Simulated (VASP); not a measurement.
Runs of VASP 6.6.1 on TePb. The structure is that of space group Fm-3m (No. 225), or close to it. The cells are those of the table. 

```tsv
task	level	cell	gap on the mesh (eV)	pressure (GPa)
relaxation of cell and atoms	RPBE	relaxed from a = 4.569 Å, angles 60.0°, 2 atoms	0.97	0.0
single point	PBE+D4	a = 4.578 Å, angles 60.0°, 2 atoms	0.75	-0.1
relaxation of cell and atoms	PBE+D4	relaxed from a = 4.569 Å, angles 60.0°, 2 atoms	0.73	0.2
single point	RPBE	a = 4.706 Å, angles 60.0°, 2 atoms	0.97	-0.1
single point	PBE	a = 4.647 Å, angles 60.0°, 2 atoms	(a)	-0.1
```

Alike in all rows: potentials or basis VASP PAW PBE potentials, release 64 (Te, Pb_d); no spin polarisation; k mesh 6 × 6 × 6; cutoff (eV) 500; smearing gaussian 0.01 eV.

Task: Fill in the values left out.

Result: (a) 0.83.

Caveats: spin-orbit coupling is left out, which moves the levels of the heavy elements; the PAW data sets were made with another functional, which shifts forces and pressure a little (at least some runs); the relaxation stopped at its first step, so nothing moved (at least some runs).

A k mesh can miss the band edges, and the runs leave out spin-orbit coupling on Pb, Te.

Wall-clock times with 2 atoms in the input: PBE+D4 cell relaxation, 22 s; PBE+D4 single point, 22 s; PBE single point, 23 s; RPBE single point, 25 s; RPBE cell relaxation, 56 s. They ran on one MPI rank of Intel Xeon Platinum 8259CL (Skylake/Cascade Lake). Launch command: `mpirun -np 1 vasp_std > vasp.out`. This isn't a like-for-like benchmark. The hosts were shared with other jobs.
